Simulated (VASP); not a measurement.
A run of VASP 6.6.1:

File INCAR:

```
SYSTEM = SnSeS
ALGO = Normal ; DIPOL = 0.5 0.5 0.501
EDIFF = 1E-8 ; ENCUT = 400
GGA = PE ; GGA_COMPAT = .FALSE.
IDIPOL = 3 ; ISIF = 2
ISMEAR = -1 ; LASPH = .TRUE.
LCHARG = .FALSE. ; LDIPOL = .TRUE.
LEFG = .TRUE. ; LREAL = .FALSE.
LWAVE = .FALSE. ; NBANDS = 20
NELM = 120 ; NELMDL = -8
PREC = Accurate ; SIGMA = 0.05
```

Contents of KPOINTS:

```
k-points
0
G
  9 9 1
  0 0 0
```

POSCAR

```
SnSeS
1.0
    3.7052315074      0.0000000000      0.0000000000
   -1.8526157537      3.2088246123      0.0000000000
    0.0000000000      0.0000000000     19.3400000000
Sn S Se
1 1 1
Direct
    0.0000000000      0.0000000000      0.5042317695
    0.3333333333      0.6666666667      0.5863491982
    0.3333333333      0.6666666667      0.4136508018
```

Potentials or basis: VASP PAW PBE potentials, release 64 (Sn_d, S, Se).

Command:

```bash
$ cat potpaw_PBE.64/Sn_d/POTCAR potpaw_PBE.64/S/POTCAR potpaw_PBE.64/Se/POTCAR > POTCAR
$ mpirun -np 1 vasp_std > vasp.out
```

Hardware: 1 thread of Intel Xeon 8481C, on a shared host.

Question: Estimate the wall time of this run.

Answer: Run time: 110 s on 1 thread of Intel Xeon 8481C, with other jobs on the host, peak memory 0.27 GiB. Counts: scf iterations 31, k points 12.
